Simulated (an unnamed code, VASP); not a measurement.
CdTe: VASP beside the unnamed code

Contents of INCAR:

```
PREC = Accurate
ENCUT = 520
EDIFF = 1E-6
ISMEAR = -1
SIGMA = 0.05
LREAL = False
LASPH = True
NELM = 80
ALGO = Normal
ISIF = 2
LWAVE = False
LCHARG = True
GGA = PS
LELF = True
LVHAR = True
NBANDS = 26
```

The input KPOINTS:

```
Automatic mesh
0
Gamma
  9 9 6
```

Contents of POSCAR:

```
CdTe
1.0
    3.0550391141     -3.0842590598      0.0000000000
    3.0550391141      3.0842590598      0.0000000000
    0.0000000000      0.0000000000      6.0702817743
Cd Te
2 2
Direct
    0.2770300000      0.7229700000      0.7500000000
    0.7229700000      0.2770300000      0.2500000000
    0.7661370000      0.2338630000      0.7500000000
    0.2338630000      0.7661370000      0.2500000000
```

Input for the unnamed code:

```yaml
crystal:
  lattice:
    - [3.0550391141, -3.0842590598, 0.0]
    - [3.0550391141, 3.0842590598, 0.0]
    - [0.0, 0.0, 6.0702817743]
  atoms:
    - { symbol: Cd, position: [0.27703, 0.72297, 0.75] }
    - { symbol: Cd, position: [0.72297, 0.27703, 0.25] }
    - { symbol: Te, position: [0.766137, 0.233863, 0.75] }
    - { symbol: Te, position: [0.233863, 0.766137, 0.25] }
kpoints:
  mp_grid: { grid: [9, 9, 6] }
  band_path:
    path:
      - [0.0, 0.0, 0.0]
      - [-0.5, 0.5, 0.0]
      - [-0.4952854913, 0.5047145087, 0.0]
      - [0.4952854913, 0.4952854913, 0.0]
      - [0.0, 0.0, 0.0]
      - [0.0, 0.0, 0.5]
      - [0.4952854913, 0.4952854913, 0.5]
      - [-0.4952854913, 0.5047145087, 0.5]
      - [-0.5, 0.5, 0.5]
    npoints: 5
scf:
  occupations: { method: fermi_dirac, width: 0.05 }
hamiltonian:
  xc: pbesol
  pseudopotentials: { kind: all_electron, lapw: { basis_error: 0.001 } }
output:
  forces: true
  stress: true
  eigenvalues: true
```

Change from the starting cell: volume scaled by 0.99.

Alike in both runs: task single point; functional PBEsol; k mesh 9 × 9 × 6; occupations fermi-dirac, width 0.05 eV; no spin polarisation.

|  | VASP | unnamed code |
| --- | --- | --- |
| version | VASP 6.6.1 | unnamed code |
| potentials or method | VASP PAW PBE potentials, release 64 (Cd, Te), cutoff 520 eV | all-electron LAPW, scalar-relativistic |

|  | VASP | unnamed code | unnamed code less VASP |
| --- | --- | --- | --- |
| pressure (GPa) | -2.6 | -2.8 | -0.18 |
| traceless stress, the component that is largest in VASP (GPa) | 0.26 | 0.26 | -0.007 |
| rms of the force components (eV/Å) | 0.024 | 0.026 | +0.0012 |

VASP's potentials were made for PBE, not for PBEsol. Atom by atom the forces differ by 0.003 eV/Å (rms over components). The unnamed code ran all-electron here, and VASP with PAW potentials.

Neither program's run includes spin-orbit coupling.

Cost of the runs:

|  | VASP | unnamed code |
| --- | --- | --- |
| wall time | not given | 49 s |
| run on | 1 core | 1 thread |
| processor | Intel Xeon Platinum 8259CL (Skylake/Cascade Lake) | Intel Xeon 6975P-C (Granite Rapids) |
| launch command | `mpirun -np 1 vasp_std > vasp.out` | `dft run input.yaml --threads 1 --pin off --max-ram 6144MiB --backend cpu --events-out ev --progress --plain --runs-dir out` |

Each time is that of a single run on a host shared with other jobs, which can slow it. A run may also have computed things that aren't shown. The unnamed code was a development build.
